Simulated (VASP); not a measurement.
# C in VASP: single point with PBE+D3(BJ)

Aim: the single point of C with PBE+D3(BJ).

Everything below comes from runs of VASP 6.6.1. Logs are shortened: lines on timing, memory, paths and dates and some standing lists are left out, and cuts for length are marked.

### Step 1. The cell of the first run

The cell holds a slab with vacuum, 6 atoms: a = 2.465 Å, b = 2.465 Å, c = 39.488 Å, α = 90.00°, β = 90.00°, γ = 120.00°.

### Step 2. Single point, PBE+D3(BJ) (a layer taken out of the bulk)

Contents of INCAR:

```
SYSTEM = C
PREC = Accurate
ENCUT = 520
EDIFF = 1E-6
ISMEAR = 0
SIGMA = 0.1
LREAL = .False.
LASPH = .True.
NELM = 120
ALGO = Normal
ISIF = 2
LWAVE = .False.
LCHARG = .False.
LDIPOL = .True.
IDIPOL = 3
DIPOL = 0.5 0.5 0.500
GGA = PE
IVDW = 12
NBANDS = 21
GGA_COMPAT = .False.
NELMDL = -8
```

Contents of KPOINTS:

```
Automatic mesh
0
Gamma
  18 18 1
  0 0 0
```

Contents of POSCAR:

```
C
1.0
    2.4649740427      0.0000000000      0.0000000000
   -1.2324870214      2.1347301407      0.0000000000
    0.0000000000      0.0000000000     39.4883459584
C
6
Direct
    0.0000000000      0.0000000000      0.4146055271
    0.6666666667      0.3333333333      0.4146055271
    0.0000000000      0.0000000000      0.5000000000
    0.3333333333      0.6666666667      0.5000000000
    0.0000000000      0.0000000000      0.5853944729
    0.6666666667      0.3333333333      0.5853944729
```

Potentials or basis: VASP PAW PBE potentials, release 64 (C).

The run is started by

```bash
> cat potpaw_PBE.64/C/POTCAR > POTCAR
> mpirun -np 1 vasp_std > vasp.out
```

OUTCAR:

```text
SYSTEM = C
   PREC = Accurate
   ENCUT = 520
   EDIFF = 1E-6
   ISMEAR = 0
   LREAL = .False.
   LASPH = .True.
   NELM = 120
   ISIF = 2
   GGA = PE
   IVDW = 12
   NELMDL = -8
 IVDW          = 12

 ion  position               nearest neighbor table
   1  0.000  0.000  0.415-   2 1.42   2 1.42   2 1.42
   2  0.667  0.333  0.415-   1 1.42   1 1.42   1 1.42
   3  0.000  0.000  0.500-   4 1.42   4 1.42   4 1.42
   4  0.333  0.667  0.500-   3 1.42   3 1.42   3 1.42
   5  0.000  0.000  0.585-   6 1.42   6 1.42   6 1.42
   6  0.667  0.333  0.585-   5 1.42   5 1.42   5 1.42

  LATTYP: Found a hexagonal cell.
 ALAT       =     2.4649740427
 C/A-ratio  =    16.0197816587

  Lattice vectors:

 A1 = (   2.4649740427,   0.0000000000,   0.0000000000)
 A2 = (  -1.2324870214,   2.1347301407,   0.0000000000)
 A3 = (   0.0000000000,   0.0000000000,  39.4883459584)

Analysis of symmetry for initial positions (statically):
=====================================================================
 Subroutine PRICEL returns:
 Original cell was already a primitive cell.

 Routine SETGRP: Setting up the symmetry group for a
 hexagonal supercell.

 Subroutine GETGRP returns: Found 12 space group operations
 (whereof 12 operations were pure point group operations)
 out of a pool of 24 trial point group operations.

The static configuration has the point symmetry D_3h.

Analysis of symmetry for dynamics (positions and initial velocities):
=====================================================================
 Subroutine PRICEL returns:
 Original cell was already a primitive cell.

 Routine SETGRP: Setting up the symmetry group for a
 hexagonal supercell.

 Subroutine GETGRP returns: Found 12 space group operations
 (whereof 12 operations were pure point group operations)
 out of a pool of 24 trial point group operations.

The dynamic configuration has the point symmetry D_3h.

 Subroutine INISYM returns: Found 12 space group operations
 (whereof 12 operations are pure point group operations),
 and found     1 'primitive' translations

----------------------------------------------------------------------------------------

                                     Primitive cell

  volume of cell :     207.7898

  direct lattice vectors                    reciprocal lattice vectors
     2.464974043  0.000000000  0.000000000     0.405683785  0.234221643  0.000000000
    -1.232487021  2.134730141  0.000000000     0.000000000  0.468443285  0.000000000
     0.000000000  0.000000000 39.488345958     0.000000000  0.000000000  0.025323927

  length of vectors
     2.464974043  2.464974043 39.488345958     0.468443285  0.468443285  0.025323927

  position of ions in fractional coordinates (direct lattice)
     0.000000000  0.000000000  0.414605527
     0.666666667  0.333333333  0.414605527
     0.000000000  0.000000000  0.500000000
     0.333333333  0.666666667  0.500000000
     0.000000000  0.000000000  0.585394473
     0.666666667  0.333333333  0.585394473

  ion indices of the primitive-cell ions
   primitive index   ion index
                 1           1
                 2           2
                 3           3
                 4           4
                 5           5
                 6           6

----------------------------------------------------------------------------------------

 KPOINTS: Automatic mesh

Automatic generation of k-mesh.
 Grid dimensions read from file:
 generate k-points for:   18   18    1

 Generating k-lattice:

  Cartesian coordinates                     Fractional coordinates (reciprocal lattice)
     0.022537988  0.013012313  0.000000000     0.055555556  0.000000000  0.000000000
     0.000000000  0.026024627  0.000000000     0.000000000  0.055555556  0.000000000
     0.000000000  0.000000000  0.025323927     0.000000000  0.000000000  1.000000000

  Length of vectors
     0.026024627  0.026024627  0.025323927

  Shift w.r.t. Gamma in fractional coordinates (k-lattice)
     0.000000000  0.000000000  0.000000000

 Subroutine IBZKPT returns following result:
 ===========================================

 Found     37 irreducible k-points:

 Following reciprocal coordinates:
            Coordinates               Weight
  0.000000  0.000000  0.000000      1.000000
  0.055556 -0.000000  0.000000      6.000000
  0.111111 -0.000000  0.000000      6.000000
  0.166667 -0.000000  0.000000      6.000000
  0.222222 -0.000000  0.000000      6.000000
  0.277778 -0.000000  0.000000      6.000000
[... 16 lines left out ...]
  0.333333  0.111111  0.000000     12.000000
  0.388889  0.111111  0.000000     12.000000
 [... further k-points ...]
   k-points           NKPTS =     37   k-points in BZ     NKDIM =     37   number of bands    NBANDS=     21
   number of dos      NEDOS =    301   number of ions     NIONS =      6
   total plane-waves  NPLWV =  95256
   dimension x,y,z NGX =    18 NGY =   18 NGZ =  294
   dimension x,y,z NGXF=    36 NGYF=   36 NGZF=  588
   ions per type =               6
   NGX,Y,Z   is equivalent  to a cutoff of  12.14, 12.14, 12.38 a.u.
   NGXF,Y,Z  is equivalent  to a cutoff of  24.28, 24.28, 24.75 a.u.
 SYSTEM =  C
   PREC   = accura    normal or accurate (medium, high low for compatibility)
   ISTART =      0    job   : 0-new  1-cont  2-samecut
   ICHARG =      2    charge: 1-file 2-atom 10-const
   ISPIN  =      1    spin polarized calculation?
   LNONCOLLINEAR =      F non collinear calculations
   LSORBIT =      F    spin-orbit coupling
   LASPH  =      T    aspherical Exc in radial PAW
   ENCUT  =  520.0 eV  38.22 Ry    6.18 a.u.   4.58  4.58 73.42*2*pi/ulx,y,z
   NELM   =    120;   NELMIN=  2; NELMDL= -8     # of ELM steps
   EDIFF  = 0.1E-05   stopping-criterion for ELM
   LREAL  =      F    real-space projection
   EDIFFG = 0.1E-04   stopping-criterion for IOM
   NSW    =      0    number of steps for IOM
   IBRION =     -1    ionic relax: 0-MD 1-quasi-New 2-CG
   NFREE  =      0    steps in history (QN), initial steepest desc. (CG)
   ISIF   =      2    stress and relaxation
   ISYM   =      2    0-nonsym 1-usesym 2-fastsym
   POTIM  = 0.5000    time-step for ionic-motion
   TEBEG  =    0.0;   TEEND  =   0.0 temperature during run
   PSTRESS=    0.0 pullay stress
   NELECT =      24.0000    total number of electrons
   NUPDOWN=      -1.0000    fix difference up-down
   EMIN   =  10.00;   EMAX   =-10.00  energy-range for DOS
   EFERMI =   0.00;   METHOD = LEGACY
   ISMEAR =     0;   SIGMA  =   0.10  broadening in eV -4-tet -1-fermi 0-gaus
   EFERMI_NEDOS =   21; number of points for ismear=-14 and -15
   IALGO  =     38    algorithm
   IMIX   =      4    mixing-type and parameters
     AMIX     =   0.40;   BMIX     =  1.00
     AMIX_MAG =   1.60;   BMIX_MAG =  1.00
  volume/ion in A,a.u.               =      34.63       233.71
  Fermi-wavevector in a.u.,A,eV,Ry     =   0.797267  1.506616  8.648336  0.635635
  Thomas-Fermi vector in A             =   1.903951
   LORBIT       =      0    0 simple, 1 ext, 2 COOP (PROOUT), +10 PAW based schemes
   GGA     = PE    functional components
   LHFCALC =     F    Hartree Fock is set to
   AEXX    =    0.0000 exact exchange contribution
   IVDW    =    12    specifies the selected vdW correction
   LEPSILON=     F    determine dielectric tensor
   LRPA    =     F    only Hartree local field effects (RPA)
 non-spin polarized calculation
 Gauss-broadening in eV      SIGMA  =   0.10
  energy-cutoff  :      520.00
  volume of cell :      207.79
 maximum number of plane-waves:      5674
   NGX =  9   NGY =  9   NGZ =147

 dipolmoment           0.000000      0.000000     -0.000000 electrons x Angstroem

 number of electron      23.9999992 magnetization

 dipolmoment           0.000000      0.000000      0.000000 electrons x Angstroem

 Free energy of the ion-electron system (eV)
  ---------------------------------------------------
  ext. energy  EPLUGINS =         0.00000000
  ---------------------------------------------------
  free energy    TOTEN  =       -55.30090602 eV

  energy without entropy =      -55.29952264  energy(sigma->0) =      -55.30021433

 E-fermi :  -1.9942     XC(G=0):  -2.8784

 val. band max:       -1.9980736606   @ k =   0.3333   0.3333   0.0000
 cond. band min:      -1.9916934632   @ k =   0.3333   0.3333   0.0000
 fundamental gap:      0.0063801975
 Fermi energy:        -1.9942103032

 k-point     1 :       0.0000    0.0000    0.0000
  band No.  band energies     occupation
      1     -21.6081      2.00000
      2     -21.5085      2.00000
      3     -21.4038      2.00000
      4     -10.2481      2.00000
      5      -9.6139      2.00000
      6      -8.9030      2.00000
[... 13 lines left out ...]
     20       3.9191      0.00000
     21       4.0649      0.00000

 k-point     2 :       0.0556   -0.0000    0.0000
  band No.  band energies     occupation
      1     -21.5346      2.00000
      2     -21.4355      2.00000
      3     -21.3313      2.00000
      4     -10.1592      2.00000
      5      -9.5267      2.00000
      6      -8.8181      2.00000
[... 13 lines left out ...]
     20       4.0153      0.00000
     21       4.1649      0.00000

 k-point     3 :       0.1111   -0.0000    0.0000
  band No.  band energies     occupation
      1     -21.3145      2.00000
      2     -21.2168      2.00000
      3     -21.1139      2.00000
      4      -9.8935      2.00000
      5      -9.2662      2.00000
      6      -8.5643      2.00000
[... 13 lines left out ...]
     20       4.3041      0.00000
     21       4.4648      0.00000

 k-point     4 :       0.1667   -0.0000    0.0000
  band No.  band energies     occupation
      1     -20.9488      2.00000
      2     -20.8534      2.00000
      3     -20.7528      2.00000
      4      -9.4538      2.00000
      5      -8.8356      2.00000
      6      -8.1456      2.00000
[... 13 lines left out ...]
     20       4.7844      0.00000
     21       4.9633      0.00000

 k-point     5 :       0.2222   -0.0000    0.0000
  band No.  band energies     occupation
      1     -20.4396      2.00000
      2     -20.3472      2.00000
      3     -20.2498      2.00000
      4      -8.8457      2.00000
      5      -8.7093      2.00000
      6      -8.6821      2.00000
[... 13 lines left out ...]
     20       5.4342      0.00000
     21       5.6372      0.00000

 k-point     6 :       0.2778   -0.0000    0.0000
  band No.  band energies     occupation
      1     -19.7898      2.00000
      2     -19.7015      2.00000
      3     -19.6081      2.00000
      4     -10.1782      2.00000
      5     -10.1434      2.00000
      6     -10.1029      2.00000
[... 13 lines left out ...]
     20       5.2068      0.00000
     21       5.6206      0.00000

 k-point     7 :       0.3333   -0.0000    0.0000
  band No.  band energies     occupation
      1     -19.0047      2.00000
      2     -18.9211      2.00000
      3     -18.8326      2.00000
      4     -11.6555      2.00000
      5     -11.6129      2.00000
      6     -11.5648      2.00000
[... 13 lines left out ...]
     20       5.8241      0.00000
     21       5.9469      0.00000
[... 291 lines left out ...]
      1     -20.2225      2.00000
      2     -20.1315      2.00000
      3     -20.0355      2.00000
      4      -8.8450      2.00000
      5      -8.8262      2.00000
      6      -8.8016      2.00000
[... 13 lines left out ...]
     20       5.4160      0.00000
     21       5.5633      0.00000

 k-point    21 :       0.2222    0.1111    0.0000
  band No.  band energies     occupation
      1     -19.5751      2.00000
      2     -19.4881      2.00000
      3     -19.3961      2.00000
      4     -10.1692      2.00000
      5     -10.1392      2.00000
      6     -10.1038      2.00000
[... 13 lines left out ...]
     20       5.5073      0.00000
     21       5.9307      0.00000

 k-point    22 :       0.2778    0.1111    0.0000
  band No.  band energies     occupation
      1     -18.7935      2.00000
      2     -18.7112      2.00000
      3     -18.6241      2.00000
      4     -11.5639      2.00000
      5     -11.5244      2.00000
      6     -11.4795      2.00000
[... 13 lines left out ...]
     20       6.5660      0.00000
     21       6.8112      0.00000

 k-point    23 :       0.3333    0.1111    0.0000
  band No.  band energies     occupation
      1     -17.8876      2.00000
      2     -17.8112      2.00000
      3     -17.7299      2.00000
      4     -12.9461      2.00000
      5     -12.8987      2.00000
      6     -12.8459      2.00000
[... 13 lines left out ...]
     20       6.9455      0.00000
     21       7.5634      0.00000

 k-point    24 :       0.3889    0.1111    0.0000
  band No.  band energies     occupation
      1     -16.8873      2.00000
      2     -16.8192      2.00000
      3     -16.7466      2.00000
      4     -14.2411      2.00000
      5     -14.1892      2.00000
      6     -14.1318      2.00000
[... 13 lines left out ...]
     20       8.2056      0.00000
     21       9.0490      0.00000

 [... further k-points ...]

------------------------ aborting loop because EDIFF is reached ----------------------------------------

 vacuum level on the upper side and lower side of the slab       (xc-potential included)        -0.008        -0.008

 Edisp (eV)   -0.78555

 E8    (eV) :    -0.2308

  FORCE on cell =-STRESS in cart. coord.  units (eV):
  Direction    XX          YY          ZZ          XY          YZ          ZX
  --------------------------------------------------------------------------------------
  -------------------------------------------------------------------------------------
  Total       0.26769     0.26769     0.01006    -0.00000     0.00000    -0.00000
  in kB       2.06401     2.06401     0.07760    -0.00000     0.00000    -0.00000
  external pressure =        1.40 kB  Pullay stress =        0.00 kB

 VOLUME and BASIS-vectors are now :
 -----------------------------------------------------------------------------
  energy-cutoff  :      520.00
  volume of cell :      207.79
      direct lattice vectors                 reciprocal lattice vectors
     2.464974043  0.000000000  0.000000000     0.405683785  0.234221643  0.000000000
    -1.232487021  2.134730141  0.000000000     0.000000000  0.468443285  0.000000000
     0.000000000  0.000000000 39.488345958     0.000000000  0.000000000  0.025323927

 POSITION                                       TOTAL-FORCE (eV/Angst)
 -----------------------------------------------------------------------------------
      0.00000      0.00000     16.37209        -0.000000      0.000000      0.003966
      1.23249      0.71158     16.37209         0.000000     -0.000000     -0.010549
      0.00000      0.00000     19.74417         0.000000     -0.000000      0.000000
     -0.00000      1.42315     19.74417        -0.000000     -0.000000      0.000000
      0.00000      0.00000     23.11626        -0.000000      0.000000     -0.003966
      1.23249      0.71158     23.11626         0.000000     -0.000000      0.010549
 -----------------------------------------------------------------------------------
    total drift:                               -0.000000      0.000000      0.000000

  FREE ENERGIE OF THE ION-ELECTRON SYSTEM (eV)
  ---------------------------------------------------
  free  energy   TOTEN  =       -56.0864538849 eV

  energy  without entropy=      -56.0850705038  energy(sigma->0) =      -56.08576219

 vacuum level on the upper side and lower side of the slab         2.278         2.278
```

Wall time 4 min (1 thread of Intel Xeon (Emerald Rapids), shared host); peak memory 0.35 GiB.

What came out:

- Free energy: -56.0865 eV
- Largest force: 0.011 eV/Å
- Dispersion energy per atom: -0.131 eV

Forces in eV/Å, atoms in the order of the input:
```
C    0.000  0.000  0.004
C    0.000  0.000 -0.011
C    0.000  0.000  0.000
C    0.000  0.000  0.000
C    0.000  0.000 -0.004
C    0.000  0.000  0.011
```

Caveat: the cell differs from its parent crystal (a layer taken out of the bulk).
